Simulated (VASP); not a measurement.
A run of VASP 6.6.1 is set up as follows.

INCAR

```
  PREC = Accurate
  ENCUT = 520
  EDIFF = 1E-7
  ISMEAR = 0
  SIGMA = 0.05
  LREAL = False
  LASPH = True
  NELM = 100
  ALGO = Normal
  ISIF = 2
  LWAVE = False
  LCHARG = True
  GGA = CA
  LELF = True
  LVHAR = True
  NBANDS = 45
```

File KPOINTS:

```
regular mesh
0
Gamma
  6 6 6
```

The input POSCAR:

```
LiNbO3
1.0
    2.5728411689      1.4854305414      4.6197937252
   -2.5728411689      1.4854305414      4.6197937252
    0.0000000000     -2.9708610829      4.6197937252
Li Nb O
2 2 6
Direct
    0.3545502027      0.3545502027      0.3545502027
    0.6454497973      0.6454497973      0.6454497973
    0.1442820226      0.1442820226      0.1442820226
    0.8557179774      0.8557179774      0.8557179774
    0.5604265991      0.9592889708      0.2182441776
    0.2182441776      0.5604265991      0.9592889708
    0.9592889708      0.2182441776      0.5604265991
    0.4395734009      0.0407110292      0.7817558224
    0.7817558224      0.4395734009      0.0407110292
    0.0407110292      0.7817558224      0.4395734009
```

Potentials or basis: VASP PAW LDA potentials, release 64 (Li_sv, Nb_sv, O).

Launch:

```bash
$ cat potpaw_LDA.64/Li_sv/POTCAR potpaw_LDA.64/Nb_sv/POTCAR potpaw_LDA.64/O/POTCAR > POTCAR
$ mpirun -np 1 vasp_std > vasp.out
```

(1) Estimate the band gap on the k mesh.

(2) Estimate the largest force.

## Answers

(1) 3.94 eV, indirect (least direct gap 3.96 eV).

(2) 0.073 eV/Å.

Caveat: the cell differs from its parent crystal (mode 9 (256.5 1/cm) frozen in, largest displacement -0.030 Å).

Run time: the LDA single point behind this (10 atoms in its input) took 7.5 min on one MPI rank of AMD EPYC 7R13. The host was shared, so the time is rough.
